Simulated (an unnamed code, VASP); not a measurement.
## Si16N in VASP and in the unnamed code

```
Si N
1.0
     7.63103    0.00000    0.00000
    -3.81552    6.60867    0.00000
     0.00000    0.00000   28.98748
Si N
32 2
Direct
  0.33333 0.16667 0.13799
  0.33333 0.66667 0.13799
  0.83333 0.16667 0.13799
  0.83333 0.66667 0.13799
  0.16667 0.33333 0.16547
  0.16667 0.83333 0.16547
  0.66667 0.33333 0.16547
  0.66667 0.83333 0.16547
  0.16667 0.33333 0.24688
  0.16667 0.83333 0.24688
  0.66667 0.33333 0.24688
  0.66667 0.83333 0.24688
  0.33333 0.16667 0.27436
  0.33333 0.66667 0.27436
  0.83333 0.16667 0.27436
  0.83333 0.66667 0.27436
  0.33333 0.16667 0.35563
  0.33333 0.66667 0.35563
  0.83333 0.16667 0.35563
  0.83333 0.66667 0.35563
  0.16667 0.33333 0.38271
  0.16667 0.83333 0.38271
  0.66667 0.33333 0.38271
  0.66667 0.83333 0.38271
  0.16667 0.33333 0.46576
  0.16667 0.83333 0.46576
  0.66667 0.33333 0.46576
  0.66667 0.83333 0.46576
  0.33333 0.16667 0.48943
  0.33333 0.66667 0.48943
  0.83333 0.16667 0.48943
  0.83333 0.66667 0.48943
  0.50000 0.50000 0.61708
  0.50000 0.50000 0.65502
```

Alike in both runs: task single point; functional PBE; dispersion D3(BJ); k mesh 6 × 6 × 1; occupations gaussian, width 0.05 eV; no spin polarisation.

|  | VASP | unnamed code |
| --- | --- | --- |
| version | VASP 6.6.1 | unnamed code |
| potentials or method | VASP PAW PBE potentials, release 64 (Si, N) | scalar-relativistic, plane waves, PAW |
| plane-wave cutoff (eV) | 520 | 420 |
| valence electrons in the cell | 138 | 138 |

|  | VASP | unnamed code | unnamed code less VASP |
| --- | --- | --- | --- |
| gap on the k mesh at the Fermi level (eV) | none | none | - |
| rms of the force components (eV/Å) | 0.347 | 0.179 | -0.1672 |
| work function, face that differs most (eV) | 4.82 | 4.82 | -0.004 |

Atom by atom the forces differ by 0.252 eV/Å (rms over components). A gap of «none» marks a metal or a gap that the smearing closes. One of these differences is far larger than is usual between the two programs; its cause wasn't traced.

Noted on VASP's run: the standard files for N, O and F lose accuracy on very short bonds.

Time and hardware:

- unnamed code: 20 s of wall time on 2 threads of an AMD EPYC 9R45 (Zen 5), started by `dft run input.yaml --threads 2 --pin off --max-ram 6144MiB --backend cpu --events-out ev --progress --plain --runs-dir out`.

Each run was timed once on a host shared with other jobs, which can slow it. A time includes anything else that the run computed. The unnamed code was a development build.
